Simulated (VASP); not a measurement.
# Ag in VASP: a series of runs

The runs below take Ag through single point, with PBEsol.

Program: VASP 6.6.1. These are calculated values, not measurements. Logs are shortened: lines on timing, memory, paths and dates and some standing lists are left out, and cuts for length are marked.

## Step 1: The cell of the first run

The structure is tetragonal, space group I4/mmm (No. 139). The conventional cell has a = 2.895 Å, b = 2.895 Å, c = 4.156 Å, α = 90.00°, β = 90.00°, γ = 90.00°. Within 3.8 Å of Ag (site symmetry 4/mmm) lie 12 Ag at 2.90 to 2.92 Å.

## Step 2: Single point, PBEsol (strained)

File INCAR:

```
PREC = Accurate ; ENCUT = 500
EDIFF = 1E-6 ; ISMEAR = 0
SIGMA = 0.1 ; LREAL = False
LASPH = True ; NELM = 120
ALGO = Normal ; ISIF = 2
LWAVE = False ; LCHARG = True
GGA = PS ; LELF = True
LVHAR = True ; NBANDS = 12
GGA_COMPAT = False
```

File KPOINTS:

```
regular mesh
0
Gamma
  16 16 16
```

File POSCAR:

```
Ag
1.0
    0.0000000000      2.0473292170      2.0473292170
    2.0779757170      0.0000000000      2.0473292170
    2.0779757170      2.0473292170      0.0000000000
Ag
1
Direct
    0.0000000000      0.0000000000      0.0000000000
```

Potentials or basis: VASP PAW PBE potentials, release 64 (Ag).

Run with:

```console
cat potpaw_PBE.64/Ag/POTCAR > POTCAR
mpirun -np 1 vasp_std > vasp.out
```

OUTCAR:

```text
PREC = Accurate
   ENCUT = 500
   EDIFF = 1E-6
   ISMEAR = 0
   LREAL = False
   LASPH = True
   NELM = 120
   ISIF = 2
   GGA = PS

 ion  position               nearest neighbor table
   1  0.000  0.000  0.000-

  LATTYP: Found a body centered tetragonal cell.
 ALAT       =     2.8953607453
 C/A-ratio  =     1.4353829452

  Lattice vectors:

 A1 = (   2.0779757170,   0.0000000000,   2.0473292170)
 A2 = (   2.0779757170,   0.0000000000,  -2.0473292170)
 A3 = (  -2.0779757170,   2.0473292170,   0.0000000000)

Analysis of symmetry for initial positions (statically):
=====================================================================
 Subroutine PRICEL returns:
 Original cell was already a primitive cell.

 Routine SETGRP: Setting up the symmetry group for a
 body centered tetragonal supercell.

 Subroutine GETGRP returns: Found 16 space group operations
 (whereof 16 operations were pure point group operations)
 out of a pool of 16 trial point group operations.

The static configuration has the point symmetry D_4h.

Analysis of symmetry for dynamics (positions and initial velocities):
=====================================================================
 Subroutine PRICEL returns:
 Original cell was already a primitive cell.

 Routine SETGRP: Setting up the symmetry group for a
 body centered tetragonal supercell.

 Subroutine GETGRP returns: Found 16 space group operations
 (whereof 16 operations were pure point group operations)
 out of a pool of 16 trial point group operations.

The dynamic configuration has the point symmetry D_4h.

 Subroutine INISYM returns: Found 16 space group operations
 (whereof 16 operations are pure point group operations),
 and found     1 'primitive' translations

----------------------------------------------------------------------------------------

                                     Primitive cell

  volume of cell :      17.4199

  direct lattice vectors                    reciprocal lattice vectors
     0.000000000  2.047329217  2.047329217    -0.240618789  0.244220615  0.244220615
     2.077975717  0.000000000  2.047329217     0.240618789 -0.244220615  0.244220615
     2.077975717  2.047329217  0.000000000     0.240618789  0.244220615 -0.244220615

  length of vectors
     2.895360745  2.917111586  2.917111586     0.420933271  0.420933271  0.420933271

  position of ions in fractional coordinates (direct lattice)
     0.000000000  0.000000000  0.000000000

  ion indices of the primitive-cell ions
   primitive index   ion index
[... 82 lines left out ...]
   TEBEG  =    0.0;   TEEND  =   0.0 temperature during run
   PSTRESS=    0.0 pullay stress
   NELECT =      11.0000    total number of electrons
   NUPDOWN=      -1.0000    fix difference up-down
   EMIN   =  10.00;   EMAX   =-10.00  energy-range for DOS
   EFERMI =   0.00;   METHOD = LEGACY
   ISMEAR =     0;   SIGMA  =   0.10  broadening in eV -4-tet -1-fermi 0-gaus
   EFERMI_NEDOS =   21; number of points for ismear=-14 and -15
   IALGO  =     38    algorithm
   IMIX   =      4    mixing-type and parameters
     AMIX     =   0.40;   BMIX     =  1.00
     AMIX_MAG =   1.60;   BMIX_MAG =  1.00
  volume/ion in A,a.u.               =      17.42       117.56
  Fermi-wavevector in a.u.,A,eV,Ry     =   1.404507  2.654133 26.839380  1.972639
  Thomas-Fermi vector in A             =   2.527061
   LORBIT       =      0    0 simple, 1 ext, 2 COOP (PROOUT), +10 PAW based schemes
   GGA     = PS    functional components
   LHFCALC =     F    Hartree Fock is set to
   AEXX    =    0.0000 exact exchange contribution
   IVDW    =     0    specifies the selected vdW correction
   LEPSILON=     F    determine dielectric tensor
   LRPA    =     F    only Hartree local field effects (RPA)
 non-spin polarized calculation
 Gauss-broadening in eV      SIGMA  =   0.10
  energy-cutoff  :      500.00
  volume of cell :       17.42
 maximum number of plane-waves:       455
 NGX is ok and might be reduce to    24

 number of electron      10.9999998 magnetization

 Free energy of the ion-electron system (eV)
  ---------------------------------------------------
  ext. energy  EPLUGINS =         0.00000000
  ---------------------------------------------------
  free energy    TOTEN  =        -3.29865373 eV

  energy without entropy =       -3.29729562  energy(sigma->0) =       -3.29797467

 E-fermi :   7.8612     XC(G=0): -12.2847

 val. band max:        7.8409529425   @ k =   0.3125   0.5000   0.1250
 cond. band min:       7.8800761871   @ k =   0.1875   0.5000   0.0625
 fundamental gap:      0.0391232446
 Fermi energy:         7.8612190799

 k-point     1 :       0.0000    0.0000    0.0000
  band No.  band energies     occupation
      1       0.2642      2.00000
      2       3.1826      2.00000
      3       3.2755      2.00000
      4       3.2755      2.00000
      5       4.2040      2.00000
      6       4.2983      2.00000
      7      23.8774      0.00000
      8      27.1999      0.00000
      9      27.3813      0.00000
     10      27.3813      0.00000
     11      32.0871      0.00000
     12      33.0209      0.00000
[... 331 lines left out ...]
 k-point    24 :      -0.0625    0.0625    0.0000
  band No.  band energies     occupation
      1       0.5785      2.00000
      2       3.1375      2.00000
      3       3.3183      2.00000
      4       3.3783      2.00000
      5       4.1436      2.00000
      6       4.3012      2.00000
      7      23.8503      0.00000
      8      25.3289      0.00000
      9      26.7434      0.00000
     10      27.8684      0.00000
     11      31.1476      0.00000
     12      33.0354      0.00000

 [... further k-points ...]

------------------------ aborting loop because EDIFF is reached ----------------------------------------

  FORCE on cell =-STRESS in cart. coord.  units (eV):
  Direction    XX          YY          ZZ          XY          YZ          ZX
  --------------------------------------------------------------------------------------
  -------------------------------------------------------------------------------------
  Total       -0.5441452     -0.5144228     -0.5144228      0.0000000      0.0000000      0.0000000
  in kB      -50.0471711    -47.3134883    -47.3134883      0.0000000      0.0000000      0.0000000
  external PRESSURE =     -48.2247159 kB  Pullay stress =       0.0000000 kB

 VOLUME and BASIS-vectors are now :
 -----------------------------------------------------------------------------
  energy-cutoff  :      500.00
  volume of cell :       17.42
      direct lattice vectors                 reciprocal lattice vectors
     0.000000000  2.047329217  2.047329217    -0.240618789  0.244220615  0.244220615
     2.077975717  0.000000000  2.047329217     0.240618789 -0.244220615  0.244220615
     2.077975717  2.047329217  0.000000000     0.240618789  0.244220615 -0.244220615

 POSITION                                       TOTAL-FORCE (eV/Angst)
 -----------------------------------------------------------------------------------
      0.00000      0.00000      0.00000         0.000000      0.000000      0.000000
 -----------------------------------------------------------------------------------
    total drift:                               -0.000000      0.000000     -0.000000

  FREE ENERGIE OF THE ION-ELECTRON SYSTEM (eV)
  ---------------------------------------------------
  free  energy   TOTEN  =        -3.2986537252 eV

  energy  without entropy=       -3.2972956225  energy(sigma->0) =       -3.29797467
```

stdout:

```text
POSCAR found type information on POSCAR Ag
 POSCAR found :  1 types and       1 ions
 scaLAPACK will be used
 -----------------------------------------------------------------------------
|                                                                             |
|                                                                             |
|     You enforced a specific xc type in the INCAR file but a different       |
|     I HOPE YOU KNOW WHAT YOU ARE DOING!                                     |
|                                                                             |
 -----------------------------------------------------------------------------

 LDA part: xc-table for (Slater+PW92), standard interpolation
 POSCAR, INCAR and KPOINTS ok, starting setup
 FFT: planning ... GRIDC
 FFT: planning ... GRID_SOFT
 FFT: planning ... GRID
 WAVECAR not read
 entering main loop
```

It took 46 s on 1 thread of Intel Xeon 8481C, shared host; peak memory 0.19 GiB.

What came out:

| Item | Value |
| --- | --- |
| Free energy | -3.2987 eV |
| Pressure | -4.8 GPa |
| Band gap on the k mesh | zero (an odd number of electrons rules out a gap without spin polarisation) |

Caveat: the cell differs from its parent crystal (strained); the cell stands under tension; the PAW data sets were made with another functional, which shifts forces and pressure a little.

## Step 3: Single point, PBEsol (strained)

File INCAR:

```
PREC = Accurate ; ENCUT = 500
EDIFF = 1E-6 ; ISMEAR = 0
SIGMA = 0.1 ; LREAL = False
LASPH = True ; NELM = 120
ALGO = Normal ; ISIF = 2
LWAVE = False ; LCHARG = False
GGA = PS ; NBANDS = 12
GGA_COMPAT = False
```

File KPOINTS:

```
Automatic mesh
0
Gamma
  18 18 18
```

File POSCAR:

```
Ag
1.0
    0.0000000000      2.0615287620      2.0615287620
    2.0615287620      0.0000000000      2.0615287620
    2.0615287620      2.0615287620      0.0000000000
Ag
1
Direct
    0.0000000000      0.0000000000      0.0000000000
```

Potentials or basis: VASP PAW PBE potentials, release 64 (Ag).

Run with:

```console
cat potpaw_PBE.64/Ag/POTCAR > POTCAR
mpirun -np 1 vasp_std > vasp.out
```

OUTCAR:

```text
PREC = Accurate
   ENCUT = 500
   EDIFF = 1E-6
   ISMEAR = 0
   LREAL = False
   LASPH = True
   NELM = 120
   ISIF = 2
   GGA = PS

 ion  position               nearest neighbor table
   1  0.000  0.000  0.000-

  LATTYP: Found a face centered cubic cell.
 ALAT       =     4.1230575240

  Lattice vectors:

 A1 = (   0.0000000000,   2.0615287620,   2.0615287620)
 A2 = (   2.0615287620,   0.0000000000,   2.0615287620)
 A3 = (   2.0615287620,   2.0615287620,   0.0000000000)

Analysis of symmetry for initial positions (statically):
=====================================================================
 Subroutine PRICEL returns:
 Original cell was already a primitive cell.

 Routine SETGRP: Setting up the symmetry group for a
 face centered cubic supercell.

 Subroutine GETGRP returns: Found 48 space group operations
 (whereof 48 operations were pure point group operations)
 out of a pool of 48 trial point group operations.

The static configuration has the point symmetry O_h .

Analysis of symmetry for dynamics (positions and initial velocities):
=====================================================================
 Subroutine PRICEL returns:
[... 168 lines left out ...]
      4       3.1857      2.00000
      5       4.1829      2.00000
      6       4.1829      2.00000
      7      23.7811      0.00000
      8      27.1924      0.00000
      9      27.1924      0.00000
     10      27.1924      0.00000
     11      31.9459      0.00000
     12      32.8975      0.00000
[... 331 lines left out ...]
 k-point    24 :      -0.2222    0.0556    0.0000
  band No.  band energies     occupation
      1       1.6322      2.00000
      2       3.1869      2.00000
      3       3.4223      2.00000
      4       3.4382      2.00000
      5       4.1374      2.00000
      6       4.4875      2.00000
      7      19.1740      0.00000
      8      23.9025      0.00000
      9      26.1718      0.00000
     10      28.6382      0.00000
     11      29.3227      0.00000
     12      30.2608      0.00000

 [... further k-points ...]

------------------------ aborting loop because EDIFF is reached ----------------------------------------

  FORCE on cell =-STRESS in cart. coord.  units (eV):
  Direction    XX          YY          ZZ          XY          YZ          ZX
  --------------------------------------------------------------------------------------
  -------------------------------------------------------------------------------------
  Total       -0.5845784     -0.5845784     -0.5845784      0.0000000     -0.0000000      0.0000000
  in kB      -53.4509193    -53.4509193    -53.4509193      0.0000000     -0.0000000      0.0000000
  external PRESSURE =     -53.4509193 kB  Pullay stress =       0.0000000 kB

 VOLUME and BASIS-vectors are now :
 -----------------------------------------------------------------------------
  energy-cutoff  :      500.00
  volume of cell :       17.52
      direct lattice vectors                 reciprocal lattice vectors
     0.000000000  2.061528762  2.061528762    -0.242538455  0.242538455  0.242538455
     2.061528762  0.000000000  2.061528762     0.242538455 -0.242538455  0.242538455
     2.061528762  2.061528762  0.000000000     0.242538455  0.242538455 -0.242538455

 POSITION                                       TOTAL-FORCE (eV/Angst)
 -----------------------------------------------------------------------------------
      0.00000      0.00000      0.00000         0.000000      0.000000      0.000000
 -----------------------------------------------------------------------------------
    total drift:                               -0.000000      0.000000     -0.000000

  FREE ENERGIE OF THE ION-ELECTRON SYSTEM (eV)
  ---------------------------------------------------
  free  energy   TOTEN  =        -3.2967466173 eV

  energy  without entropy=       -3.2957316709  energy(sigma->0) =       -3.29623914
```

Wall time 24 s (1 thread of Intel Xeon (Emerald Rapids), shared host); peak memory 0.17 GiB.

Results:

```
Free energy            : -3.2967 eV
Pressure               : -5.3 GPa
Band gap on the k mesh : zero (an odd number of electrons rules out a gap without spin polarisation)
```

Levels at points of the mesh, in eV from the Fermi level:
| k point | band 3 | band 4 | band 5 | band 6 | band 7 | band 8 | band 9 | band 10 |
| --- | --- | --- | --- | --- | --- | --- | --- | --- |
| (0.00, 0.00, 0.00) | -4.61 | -4.61 | -3.62 | -3.62 | 15.98 | 19.39 | 19.39 | 19.39 |
| (0.50, 0.00, 0.00) | -4.63 | -2.85 | -2.85 | -0.32 | 3.49 | 15.21 | 17.59 | 17.59 |
| (0.50, 0.50, 0.00) | -2.88 | -2.66 | -2.66 | 1.63 | 6.56 | 10.52 | 10.52 | 16.90 |

Caveat: the cell differs from its parent crystal (strained); the cell stands under tension; the PAW data sets were made with another functional, which shifts forces and pressure a little.

The gap in the log of VASP goes by the Fermi energy; the results here count the filled bands.